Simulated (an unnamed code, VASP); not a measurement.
## Two plane-wave programs on TaN

POSCAR

```
TaN
1.0
    2.7012619810      0.0000000000      0.0000000000
   -1.3506309905      2.3393614978      0.0000000000
    0.0000000000      0.0000000000      2.8846185528
Ta N
1 1
Direct
    0.3333333333      0.6666666667      0.5000000000
    0.0000000000      0.0000000000      0.0000000000
```

INCAR.step1

```
SYSTEM = TaN
PREC = Accurate
ENCUT = 520
ISMEAR = 0
SIGMA = 0.15
LREAL = .False.
LASPH = .True.
NELM = 80
NBANDS = 15
GGA = PE
ALGO = Normal
EDIFF = 1E-4
LWAVE = .True.
LCHARG = .False.
```

File INCAR.step2:

```
SYSTEM = TaN
PREC = Accurate
ENCUT = 520
EDIFF = 1E-6
ISMEAR = 0
SIGMA = 0.15
LREAL = .False.
LASPH = .True.
NELM = 80
ALGO = Normal
ISIF = 2
LWAVE = .False.
LCHARG = .True.
METAGGA = R2SCAN
LMIXTAU = .True.
LELF = .True.
LVHAR = .True.
NBANDS = 15
ISTART = 1
```

KPOINTS

```
Automatic mesh
0
Gamma
  24 24 20
  0 0 0
```

Input for the unnamed code:

```yaml
crystal:
  lattice:
    - [2.701261981, 0.0, 0.0]
    - [-1.3506309905, 2.3393614978, 0.0]
    - [0.0, 0.0, 2.8846185528]
  atoms:
    - { symbol: Ta, position: [0.3333333333, 0.6666666667, 0.5] }
    - { symbol: "N", position: [0.0, 0.0, 0.0] }
basis:
  ecutwfc: 500
kpoints:
  mp_grid: { grid: [24, 24, 20] }
hamiltonian:
  xc: r2scan
scf:
  occupations: { method: gaussian, width: 0.15 }
output:
  forces: true
  stress: true
  eigenvalues: true
```

Change from the starting cell: strain -0.080 along x and y, +0.000 along z, atoms carried along.

Alike in both runs: task single point; functional r2SCAN; k mesh 24 × 24 × 20; occupations gaussian, width 0.15 eV; no spin polarisation.

|  | VASP | unnamed code |
| --- | --- | --- |
| version | VASP 6.6.1 | unnamed code |
| potentials or method | VASP PAW PBE potentials, release 64 (Ta_pv, N) | scalar-relativistic, plane waves, PAW |
| plane-wave cutoff (eV) | 520 | 500 |
| valence electrons in the cell | 16 | 18 |

The unnamed code gave:

```
gap on the k mesh at the Fermi level (eV)                     : none
pressure (GPa)                                                : 83.2
traceless stress, the component that is largest in VASP (GPa) : -43.17
```

Q: What did VASP give for the same quantities?

A: gap on the k mesh at the Fermi level (eV): none; pressure (GPa): 86.6; traceless stress, the component that is largest in VASP (GPa): -43.06.

VASP's potentials were made for PBE, not for r2SCAN. A gap of «none» marks a metal or a gap that the smearing closes. Both programs put the cell under a high pressure, so it lies far from rest at this level. VASP's potentials hold 16 valence electrons a cell and the unnamed code's 18, so a difference there can come from the potentials and not from the codes.

Spin-orbit coupling is off throughout. Noted on VASP's run: the cell as given lies far from equilibrium.

Time and hardware:

- unnamed code: 27 s of wall time on 2 threads of an Intel Xeon Platinum 8259CL (Skylake/Cascade Lake), started by `dft run input.yaml --threads 2 --pin off --max-ram 5120MiB --backend cpu --events-out ev --progress --plain --runs-dir out`.

Each time is that of a single run on a host shared with other jobs, which can slow it. A run may also have computed things that aren't shown. The unnamed code was a development build. These times show the scale of the cost.
